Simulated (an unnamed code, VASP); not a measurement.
This is a calculation of Te for the unnamed code.

File input.yaml:

```yaml
crystal:
  lattice:
    - [4.4170839329, 0.0, 0.0]
    - [-2.2085419665, 3.8253068966, 0.0]
    - [0.0, 0.0, 5.8752213542]
  atoms:
    - { symbol: Te, position: [0.731, 0.731, 0.5] }
    - { symbol: Te, position: [0.0, 0.269, 0.8333333333] }
    - { symbol: Te, position: [0.269, 0.0, 0.1666666667] }
kpoints:
  mp_grid: { grid: [7, 7, 5] }
scf:
  occupations: { method: fermi_dirac, width: 0.05 }
hamiltonian:
  xc: pbe
  pseudopotentials: { kind: all_electron, lapw: { basis_error: 0.001 } }
output:
  forces: true
  stress: true
  eigenvalues: true
```

Potentials or basis: all-electron LAPW, scalar-relativistic.

Launch:

```console
$ dft run input.yaml --threads 2 --pin off --max-ram 5120MiB --backend cpu --events-out ev --progress --plain --runs-dir out
```

Translate it to VASP 6.6.1. Potentials there: VASP PAW PBE potentials, release 64 (Te).

As run (the cutoff follows the program's own potentials):

Contents of INCAR:

```
ALGO     = Normal         # electronic algorithm
EDIFF    = 1E-6           # SCF threshold, eV
ENCUT    = 520            # plane-wave cutoff, eV
GGA      = PE             # functional
ISIF     = 2              # what is computed and relaxed
ISMEAR   = -1             # smearing method
LASPH    = True           # aspherical terms in the spheres
LCHARG   = True           # write CHGCAR
LELF     = True           # ELF
LREAL    = False          # projectors in reciprocal space
LVHAR    = True         
LWAVE    = False          # write WAVECAR
NBANDS   = 16             # bands
NELM     = 80             # most SCF steps
PREC     = Accurate       # precision mode
SIGMA    = 0.05           # smearing width, eV
```

The input KPOINTS:

```
k-points
0
Gamma
  7 7 5
```

Contents of POSCAR:

```
Te
1.0
    4.4170839329      0.0000000000      0.0000000000
   -2.2085419665      3.8253068966      0.0000000000
    0.0000000000      0.0000000000      5.8752213542
Te
3
Direct
    0.7310000000      0.7310000000      0.5000000000
    0.0000000000      0.2690000000      0.8333333333
    0.2690000000      0.0000000000      0.1666666667
```

Potentials or basis: VASP PAW PBE potentials, release 64 (Te).

The run is started by

```bash
$ cat potpaw_PBE.64/Te/POTCAR > POTCAR
$ mpirun -np 1 vasp_std > vasp.out
```

Both were run:

|  | VASP | unnamed code | unnamed code less VASP |
| --- | --- | --- | --- |
| gap on the k mesh at the Fermi level (eV) | 0.62 | 0.63 | +0.008 |
| least direct gap on the mesh (eV) | 0.80 | 0.82 | +0.016 |
| pressure (GPa) | 2.8 | 2.8 | -0.01 |
| traceless stress, the component that is largest in VASP (GPa) | 0.67 | 0.65 | -0.025 |
| rms of the force components (eV/Å) | 0.172 | 0.161 | -0.0106 |

Atom by atom the forces differ by 0.011 eV/Å (rms over components). The unnamed code ran all-electron here, and VASP with PAW potentials.

Neither program's run includes spin-orbit coupling.

Time and hardware:

|  | unnamed code | VASP |
| --- | --- | --- |
| wall time | 28 s | not given |
| run on | 2 threads | 1 core |
| processor | Intel Xeon Platinum 8488C (Sapphire Rapids) | Intel Xeon Platinum 8488C (Sapphire Rapids) |
| launch command | `dft run input.yaml --threads 2 --pin off --max-ram 5120MiB --backend cpu --events-out ev --progress --plain --runs-dir out` | `mpirun -np 1 vasp_std > vasp.out` |

Each run was timed once on a host shared with other jobs, which can slow it. A time includes anything else that the run computed. The unnamed code was a development build.
